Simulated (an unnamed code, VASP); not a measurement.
# Two plane-wave programs on AgBi2

```xyz
3
Lattice="0.0000 3.5459 3.5459 3.5459 0.0000 3.5459 3.5459 3.5459 0.0000" Properties=species:S:1:pos:R:3 pbc="T T T"
Ag    0.0000    0.0000    0.0000
Bi    1.7730    1.7730    1.7730
Bi    5.3189    5.3189    5.3189
```

Alike in both runs: functional PBE; k mesh 12 × 12 × 12; occupations gaussian, width 0.1 eV; no spin polarisation.

The unnamed code relaxed the structure, and its values are those at the end. VASP's run is a single point on that final structure, the one shown.

|  | VASP | unnamed code |
| --- | --- | --- |
| version | VASP 6.6.1 | unnamed code |
| potentials or method | VASP PAW PBE potentials, release 64 (Ag, Bi_d) | scalar-relativistic, plane waves, PAW |
| plane-wave cutoff (eV) | 520 | 420 |
| valence electrons in the cell | 41 | 49 |

```tsv
	VASP	unnamed code	unnamed code less VASP
gap on the k mesh at the Fermi level (eV)	none	none	-
pressure (GPa)	-0.1	0.0	+0.05
```

A gap of «none» marks a metal or a gap that the smearing closes. VASP's potentials hold 41 valence electrons a cell and the unnamed code's 49, so a difference there can come from the potentials and not from the codes.

Spin-orbit coupling is off throughout.

Cost of the runs:

- unnamed code: 58 s of wall time on 1 thread of an Arm Neoverse V1, started by `dft run input.yaml --threads 1 --pin off --max-ram 2560MiB --backend cpu --events-out ev --progress --plain --runs-dir out`.

Each run was timed once on a shared host, so it is rough. The unnamed code's time covers its whole relaxation, of 4 steps. The unnamed code was a development build.
